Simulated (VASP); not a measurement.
A run of VASP 6.6.1 is set up as follows.

Contents of INCAR:

```
SYSTEM = ZrSeS
PREC = Accurate
ENCUT = 400
EDIFF = 1E-6
ISMEAR = -1
SIGMA = 0.1
LREAL = .FALSE.
LASPH = .TRUE.
NELM = 120
ALGO = Normal
ISIF = 2
LWAVE = .FALSE.
LCHARG = .TRUE.
LDIPOL = .TRUE.
IDIPOL = 3
DIPOL = 0.5 0.5 0.486
GGA = PS
LELF = .TRUE.
LVHAR = .TRUE.
LVACPOTAV = .TRUE.
EFIELD = -0.05
NBANDS = 33
GGA_COMPAT = .FALSE.
NELMDL = -8
```

Contents of KPOINTS:

```
Automatic mesh
0
G
  6 6 1
  0 0 0
```

POSCAR

```
ZrSeS
1.0
    3.7500238300      0.0000000000      0.0000000000
   -1.8750119200      3.2476159000      0.0000000000
    0.0000000000      0.0000000000     22.8540056598
Zr Se S
2 2 2
Direct
    0.6666666667      0.3333333333      0.2625360337
    0.6666666667      0.3333333333      0.5353468916
    0.3333333333      0.6666666667      0.4646531084
    0.3333333333      0.6666666667      0.7374639663
    0.0000000000      0.0000000000      0.3229915964
    0.0000000000      0.0000000000      0.5958024543
```

Potentials or basis: VASP PAW PBE potentials, release 64 (Zr_sv, Se, S).

Launch:

```bash
$ cat potpaw_PBE.64/Zr_sv/POTCAR potpaw_PBE.64/Se/POTCAR potpaw_PBE.64/S/POTCAR > POTCAR
$ mpirun -np 1 vasp_std > vasp.out
```

(1) Predict the band gap on the k mesh.

(2) What does it give for the largest force?

Answers

(1) zero (bands 24 and 25 overlap by 0.99 eV).

(2) 1.764 eV/Å.

Caveat: the PAW data sets were made with another functional, which shifts forces and pressure a little.

Time and hardware: the PBEsol single point behind this (6 atoms in its input) needed 77 s of wall time on one MPI rank of Intel Xeon 8481C. The host was shared, so the time is rough.
